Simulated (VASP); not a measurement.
Li2B3:

```
Li B
1.0
     3.63172    0.00000    0.00000
    -1.81586    3.14516    0.00000
     0.00000    0.00000    4.54605
Li B
2 3
Direct
  0.00000 0.00000 0.50000
  0.00000 0.00000 0.00000
  0.50000 0.00000 0.00000
  0.00000 0.50000 0.00000
  0.50000 0.50000 0.00000
```

The cell was generated, and may not be a known phase.

```yaml
Program: VASP 6.6.1
Task: relaxation of cell and atoms
Functional: PBE
Potentials_or_basis: VASP PAW PBE potentials, release 64 (Li_sv, B)
Cutoff: 750 eV
k_mesh: 5 × 5 × 4
Occupations: gaussian, width 0.2 eV
Spin: no spin polarisation
```

At the start: pressure 4.1 GPa; volume 10.39 Å³/atom.

**Question.** How do energy, volume and symmetry change on relaxing?

**Answer.** Over 3 steps the energy falls by 7.5 meV/atom and the volume is 10.67 Å³/atom (+2.8 %); space group P6/mmm (No. 191, to 0.1 Å) before and after.

Step by step:
| step | energy change (eV) | largest force (eV/Å) | pressure (GPa) | volume (Å³) |
| --- | --- | --- | --- | --- |
| 1 | 0.0000 | 0.0000 | 4.10 | 51.93 |
| 2 | -0.0315 | 0.0000 | -2.09 | 53.94 |
| 3 | -0.0374 | 0.0000 | -0.43 | 53.35 |

Final structure:
```
Li B
1.0
     3.68930    0.00000    0.00000
    -1.84465    3.19503    0.00000
     0.00000    0.00000    4.52642
Li B
2 3
Direct
  0.00000 0.00000 0.50000
  0.00000 0.00000 0.00000
  0.50000 0.00000 0.00000
  0.00000 0.50000 0.00000
  0.50000 0.50000 0.00000
```

Caveat: the k points lie up to 0.39 Å⁻¹ apart in the final cell, too coarse for converged energies and pressures of a metal; an odd number of electrons without spin polarisation forces a metal; a magnetic or distorted state may lie lower.

The PBE cell relaxation behind this (5 atoms in its input) needed 34 s of wall time on one MPI rank of Intel Xeon 8481C. Launch command: `mpirun -np 1 vasp_std > vasp.out`. The host was shared with other jobs, which can slow a run.
